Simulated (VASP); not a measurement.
**Si2Ni: single point with PBEsol**

The system is Si2Ni.

```
Ni Si
1.0
     0.00000    2.69561    2.69561
     2.69561    0.00000    2.69561
     2.69561    2.69561    0.00000
Ni Si
1 2
Direct
  0.00000 0.00000 0.00000
  0.25000 0.25000 0.25000
  0.75000 0.75000 0.75000
```

* Program: VASP 6.6.1
* Task: single point
* Functional: PBEsol
* Potentials or basis: VASP PAW PBE potentials, release 64 (Ni, Si)
* Cutoff: 600 eV
* k mesh: 14 × 14 × 14
* Occupations: gaussian, width 0.1 eV
* Spin: no spin polarisation
* Dipole correction: no
* Further INCAR settings: ALGO = Normal; EDIFF = 1e-06; NBANDS = 16

```
Pressure               : 0.1 GPa
Band gap on the k mesh : zero (bands 9 and 10 overlap by 2.13 eV)
```

Levels at points of the mesh, in eV from the Fermi level:
```tsv
k point	band 7	band 8	band 9	band 10	band 11	band 12
(0.00, 0.00, 0.00)	-0.25	1.68	1.68	1.68	2.19	2.19
(0.50, 0.00, 0.00)	-3.42	-1.51	-1.51	1.71	1.77	1.77
(0.50, 0.50, 0.00)	-3.71	-3.54	-3.20	-0.45	1.28	7.71
```

Run time: 2.2 min on 1 thread of Intel(R) Xeon(R) Processor (Emerald Rapids), on a shared host, peak memory 0.22 GiB.

Caveat: the PAW data sets were made with another functional, which shifts forces and pressure a little. Spin polarisation is off, so any magnetic state and its effect on volume and gap are missing.
